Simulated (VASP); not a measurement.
Write the native input for VASP 6.6.1 that does the following.

```
Task                   : single point
Functional             : PBE
Potentials or basis    : VASP PAW PBE potentials, release 64 (Cs_sv, Si, N)
Cutoff                 : 520 eV
k mesh                 : 6 × 6 × 4
Occupations            : gaussian, width 0.1 eV
Spin                   : collinear spin, ferromagnetic start
Starting moments       : [0.0, 0.0, 0.0, 1.0, 1.0, 1.0] μB
Dipole correction      : no
Further INCAR settings : ALGO = Normal; EDIFF = 1e-07; NBANDS = 29
```

The structure of CsSi2N3 lies in POSCAR:

```
CsSi2N3
1.0
    5.6269051400      0.0000000000      0.0000000000
   -2.8134525700      4.8730427900      0.0000000000
    0.0000000000      0.0000000000      4.2404264700
Cs Si N
1 2 3
Direct
    0.0000000000      0.0000000000      0.0000000000
    0.6666666700      0.3333333300      0.0000000000
    0.3333333300      0.6666666700      0.0000000000
    0.5000000000      0.0000000000      0.5000000000
    0.5000000000      0.5000000000      0.5000000000
    0.0000000000      0.5000000000      0.5000000000
```

The cell was generated, and may not be a known phase.

One way to write it, as run:

INCAR

```
SYSTEM = CsSi2N3
PREC = Accurate
ENCUT = 520
EDIFF = 1E-7
ISMEAR = 0
SIGMA = 0.1
LREAL = .FALSE.
LASPH = .TRUE.
NELM = 150
ALGO = Normal
ISIF = 2
LWAVE = .FALSE.
LCHARG = .TRUE.
ISPIN = 2
MAGMOM = 0 0 0 1 1 1
LORBIT = 11
GGA = PE
LELF = .TRUE.
LVHAR = .TRUE.
NBANDS = 29
```

KPOINTS

```
regular mesh
0
G
  6 6 4
  0 0 0
```

Potentials or basis: VASP PAW PBE potentials, release 64 (Cs_sv, Si, N).

Run with:

```bash
$ cat potpaw_PBE.64/Cs_sv/POTCAR potpaw_PBE.64/Si/POTCAR potpaw_PBE.64/N/POTCAR > POTCAR
$ mpirun -np 1 vasp_std > vasp.out
```

Results of the run:

- Pressure: -12.8 GPa
- Net moment: 0.77 μB per cell
- Site moments: Cs -0.01; Si -0.01; N +0.20 μB
- Valence electrons inside the program's atomic spheres: Cs 6.60; Si 1.41; N 3.32

Caveat: the k points lie up to 0.37 Å⁻¹ apart; a moment this small can come from the mesh or the smearing.

Wall time 5.1 min on 1 thread of Intel Xeon 8259CL (shared host), peak memory 0.33 GiB.
